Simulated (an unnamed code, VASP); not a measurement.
## CdH2: VASP beside the unnamed code

```xyz
3
Lattice="2.4899 1.4376 2.1100 -2.4899 1.4376 2.1100 0.0000 -2.8751 2.1100" Properties=species:S:1:pos:R:3 pbc="T T T"
Cd    0.0000    0.0000    0.0000
H     0.0000    0.0000    1.7132
H     0.0000    0.0000    4.6168
```

Alike in both runs: functional PBE; k mesh 6 × 6 × 6; occupations gaussian, width 0.1 eV; no spin polarisation.

The unnamed code relaxed the structure, and its values are those at the end. VASP's run is a single point on that final structure, the one shown.

```csv
,VASP,unnamed code
version,VASP 6.6.1,unnamed code
potentials or method,"VASP PAW PBE potentials, release 64 (Cd, H)","scalar-relativistic, plane waves, PAW"
plane-wave cutoff (eV),520,420
valence electrons in the cell,14,22
```

The unnamed code gave:

| Property | Result |
| --- | --- |
| gap on the k mesh at the Fermi level (eV) | 2.05 |
| least direct gap on the mesh (eV) | 3.75 |
| pressure (GPa) | 0.0 |
| rms of the force components (eV/Å) | 0.003 |

Estimate VASP's values.

gap on the k mesh at the Fermi level (eV): 2.06; least direct gap on the mesh (eV): 3.76; pressure (GPa): 0.2; rms of the force components (eV/Å): 0.029.

VASP's potentials hold 14 valence electrons a cell and the unnamed code's 22, so a difference there can come from the potentials and not from the codes.

Time and hardware:

- unnamed code: 10 s of wall time on 2 threads of an Arm Neoverse V2, started by `dft run input.yaml --threads 2 --pin off --max-ram 5120MiB --backend cpu --events-out ev --progress --plain --runs-dir out`.

Each time is that of a single run on a shared host, so it is rough. The unnamed code's time covers its whole relaxation, of 22 steps. The unnamed code was a development build. These times show the scale of the cost.
